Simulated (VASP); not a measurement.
Wanted: the native input for a VASP 6.6.1 run.

```yaml
Task: relaxation of cell and atoms
Functional: PBE
Potentials_or_basis: VASP PAW PBE potentials, release 64 (Si, O)
Cutoff: 600 eV
k_mesh: 5 × 5 × 5
Occupations: gaussian, width 0.2 eV
Spin: no spin polarisation
Dipole_correction: no
Further_INCAR_settings: ALGO = Normal; EDIFF = 1e-07; IBRION = 2; EDIFFG = -0.08; NSW = 36; ISIF = 3
```

The structure of SiO3 lies in POSCAR:

```
SiO3
1.0
    3.6712725700      0.0000000000      0.0000000000
    0.0000000000      3.6712725700      0.0000000000
    0.0000000000      0.0000000000      3.6712725700
Si O
1 3
Direct
    0.0000000000      0.0000000000      0.0000000000
    0.5000000000      0.0000000000      0.0000000000
    0.0000000000      0.5000000000      0.0000000000
    0.0000000000      0.0000000000      0.5000000000
```

The cell was generated, and may not be a known phase.

These files were run (other wordings do the same):

INCAR

```
PREC     = Accurate       # precision mode
ENCUT    = 600            # plane-wave cutoff, eV
EDIFF    = 1E-7           # SCF threshold, eV
ISMEAR   = 0              # smearing method
SIGMA    = 0.2            # smearing width, eV
LREAL    = False          # projectors in reciprocal space
LASPH    = True           # aspherical terms in the spheres
NELM     = 120            # most SCF steps
ALGO     = Normal         # electronic algorithm
ISIF     = 3              # what is computed and relaxed
LWAVE    = False          # write WAVECAR
LCHARG   = False          # write CHGCAR
GGA      = PE             # functional
IBRION   = 2              # ionic algorithm
NSW      = 36             # ionic steps
EDIFFG   = -0.08          # ionic threshold
GGA_COMPAT= False        
NELMIN   = 4
```

KPOINTS

```
Automatic mesh
0
Gamma
  5 5 5
```

Potentials or basis: VASP PAW PBE potentials, release 64 (Si, O).

Run with:

```sh
$ cat potpaw_PBE.64/Si/POTCAR potpaw_PBE.64/O/POTCAR > POTCAR
$ mpirun -np 1 vasp_std > vasp.out
```

Results of the run:

```json
{
  "Relaxed volume": "10.48 Å³/atom",
  "Relaxed cell": "a = 3.474 Å, b = 3.474 Å, c = 3.474 Å, α = 90.00°, β = 90.00°, γ = 90.00°",
  "Space group after relaxing (to 0.1 Å)": "Pm-3m (No. 221)",
  "Energy gained by relaxing": "160.6 meV/atom",
  "Ionic steps": "3",
  "Pressure after relaxing": "-0.3 GPa",
  "Band gap on the k mesh": "zero (bands 11 and 12 overlap by 1.08 eV)"
}
```

Caveat: the volume moved by over 15 % at a fixed basis, so the end points are rough.

Run time: 25 s on 1 thread of Intel Xeon 8481C (shared host), peak memory 0.16 GiB.
